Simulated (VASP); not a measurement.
Wanted: the native input for a VASP 6.6.1 run.

```
Task                    : single point
Functional              : PBE
Potentials or basis     : VASP PAW PBE potentials, release 64 (Ge_d)
Cutoff                  : 410 eV
k mesh                  : 12 × 12 × 12
Occupations             : gaussian, width 0.1 eV
Spin                    : no spin polarisation
Dipole correction       : no
k mesh for the DOS      : 18 × 18 × 18
Occupations for the DOS : tetrahedron
Further INCAR settings  : ALGO = Normal; EDIFF = 1e-06
```

The system is Ge.

```xyz
2
Lattice="0.0000 2.8808 2.8808 2.8808 0.0000 2.8808 2.8808 2.8808 0.0000" Properties=species:S:1:pos:R:3 pbc="T T T"
Ge    0.0000    0.0000    0.0000
Ge    1.4404    1.4404    1.4404
```

The input as run:

POSCAR

```
Ge
1.0
    0.0000000000      2.8807770170      2.8807770170
    2.8807770170      0.0000000000      2.8807770170
    2.8807770170      2.8807770170      0.0000000000
Ge
2
Direct
    0.0000000000      0.0000000000      0.0000000000
    0.2500000000      0.2500000000      0.2500000000
```

INCAR.step1

```
SYSTEM = Ge
  PREC = Accurate
  ENCUT = 410
  EDIFF = 1E-6
  ISMEAR = 0
  SIGMA = 0.1
  LREAL = .FALSE.
  LASPH = .TRUE.
  NELM = 120
  ALGO = Normal
  ISIF = 2
  LWAVE = .FALSE.
  LCHARG = .TRUE.
  GGA = PE
  NBANDS = 21
  GGA_COMPAT = .FALSE.
  NEDOS = 2001
  LORBIT = 11
```

KPOINTS.step1

```
Automatic mesh
0
G
  12 12 12
  0 0 0
```

INCAR.step2

```
SYSTEM = Ge
  PREC = Accurate
  ENCUT = 410
  EDIFF = 1E-6
  ISMEAR = -5
  SIGMA = 0.1
  LREAL = .FALSE.
  LASPH = .TRUE.
  NELM = 120
  ALGO = Normal
  ISIF = 2
  LWAVE = .FALSE.
  LCHARG = .FALSE.
  GGA = PE
  LORBIT = 11
  NEDOS = 1001
  ICHARG = 11
  GGA_COMPAT = .FALSE.
```

KPOINTS.step2

```
Automatic mesh
0
G
  18 18 18
  0 0 0
```

Potentials or basis: VASP PAW PBE potentials, release 64 (Ge_d).

Run with:

```sh
$ cat potpaw_PBE.64/Ge_d/POTCAR > POTCAR
$ cp INCAR.step1 INCAR
$ cp KPOINTS.step1 KPOINTS
$ mpirun -np 1 vasp_std > vasp.out
$ cp INCAR.step2 INCAR
$ cp KPOINTS.step2 KPOINTS
$ mpirun -np 1 vasp_std > vasp.out
```

It gave:

| Quantity | Value |
| --- | --- |
| Valence electrons inside the program's atomic spheres | Ge 12.36 |

Wall time 2.2 min on 1 thread of Intel(R) Xeon(R) Processor (Emerald Rapids) (shared host), peak memory 0.21 GiB.
